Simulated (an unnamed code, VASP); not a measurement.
## One calculation of C, two programs

The input INCAR:

```
SYSTEM = C
  PREC = Accurate
  ENCUT = 520
  EDIFF = 1E-7
  ISMEAR = 0
  SIGMA = 0.05
  LREAL = .FALSE.
  LASPH = .TRUE.
  NELM = 80
  ALGO = Normal
  ISIF = 2
  LWAVE = .FALSE.
  LCHARG = .FALSE.
  GGA = CA
  NBANDS = 36
```

Contents of KPOINTS:

```
Automatic mesh
0
G
  10 10 2
  0 0 0
```

POSCAR

```
C
1.0
    1.7834000000     -1.7834000000      0.0000000000
    1.7834000000      0.0000000000     -1.7834000000
    7.3119400000      6.9552600000      7.1336000000
C
12
Direct
    0.6395800000      0.6666666667      0.2708666667
   -0.0104200000      0.0000000000      0.1042000000
    0.2895800000      0.3333333333      0.4375333333
    0.5895800000      0.6666666667      0.7708666667
    0.9395800000      1.0000000000      0.6042000000
    0.2395800000      0.3333333333      0.9375333333
    0.6270800000      0.6666666667      0.3958666667
    0.9770800000      1.0000000000      0.2292000000
    0.2770800000      0.3333333333      0.5625333333
    0.5770800000      0.6666666667      0.8958666667
   -0.0729200000      0.0000000000      0.7292000000
    0.3270800000      0.3333333333      0.0625333333
```

Input for the unnamed code:

```yaml
crystal:
  lattice:
    - [1.7834, -1.7834, 0.0]
    - [1.7834, 0.0, -1.7834]
    - [7.31194, 6.95526, 7.1336]
  atoms:
    - { symbol: C, position: [0.63958, 0.6666666667, 0.2708666667] }
    - { symbol: C, position: [-0.01042, 0.0, 0.1042] }
    - { symbol: C, position: [0.28958, 0.3333333333, 0.4375333333] }
    - { symbol: C, position: [0.58958, 0.6666666667, 0.7708666667] }
    - { symbol: C, position: [0.93958, 1.0, 0.6042] }
    - { symbol: C, position: [0.23958, 0.3333333333, 0.9375333333] }
    - { symbol: C, position: [0.62708, 0.6666666667, 0.3958666667] }
    - { symbol: C, position: [0.97708, 1.0, 0.2292] }
    - { symbol: C, position: [0.27708, 0.3333333333, 0.5625333333] }
    - { symbol: C, position: [0.57708, 0.6666666667, 0.8958666667] }
    - { symbol: C, position: [-0.07292, 0.0, 0.7292] }
    - { symbol: C, position: [0.32708, 0.3333333333, 0.0625333333] }
basis:
  ecutwfc: 420
kpoints:
  mp_grid: { grid: [10, 10, 2] }
hamiltonian:
  xc: lda
scf:
  occupations: { method: gaussian, width: 0.05 }
output:
  forces: true
  stress: true
  eigenvalues: true
```

Alike in both runs: task single point; functional LDA; k mesh 10 × 10 × 2; occupations gaussian, width 0.05 eV; no spin polarisation.

```csv
,VASP,unnamed code
version,VASP 6.6.1,unnamed code
potentials or method,"VASP PAW LDA potentials, release 64 (C)","scalar-relativistic, plane waves, PAW"
plane-wave cutoff (eV),520,420
valence electrons in the cell,48,48
```

VASP gave:

| Property | Result |
| --- | --- |
| gap on the k mesh at the Fermi level (eV) | 3.61 |
| least direct gap on the mesh (eV) | 5.21 |
| pressure (GPa) | -11.7 |
| traceless stress, the component that is largest in VASP (GPa) | -8.06 |
| rms of the force components (eV/Å) | 0.438 |

Q: Which values does the unnamed code return?

A: gap on the k mesh at the Fermi level (eV): 3.62; least direct gap on the mesh (eV): 5.20; pressure (GPa): -13.1; traceless stress, the component that is largest in VASP (GPa): -8.07; rms of the force components (eV/Å): 0.440.

LDA's correlation is that of Perdew and Zunger in VASP and of Perdew and Wang (1992) in the unnamed code. Atom by atom the forces differ by 0.002 eV/Å (rms over components).

Time and hardware:

|  | unnamed code | VASP |
| --- | --- | --- |
| wall time | 3.5 s | not given |
| run on | 2 threads | 1 core |
| processor | Intel Xeon 6975P-C (Granite Rapids) | AMD EPYC 7R13 |
| launch command | `dft run input.yaml --threads 2 --pin off --max-ram 5120MiB --backend cpu --events-out ev --progress --plain --runs-dir out` | `mpirun -np 1 vasp_std > vasp.out` |

Each time is that of a single run on a shared host, so it is rough. A run may also have computed things that aren't shown. The unnamed code was a development build.
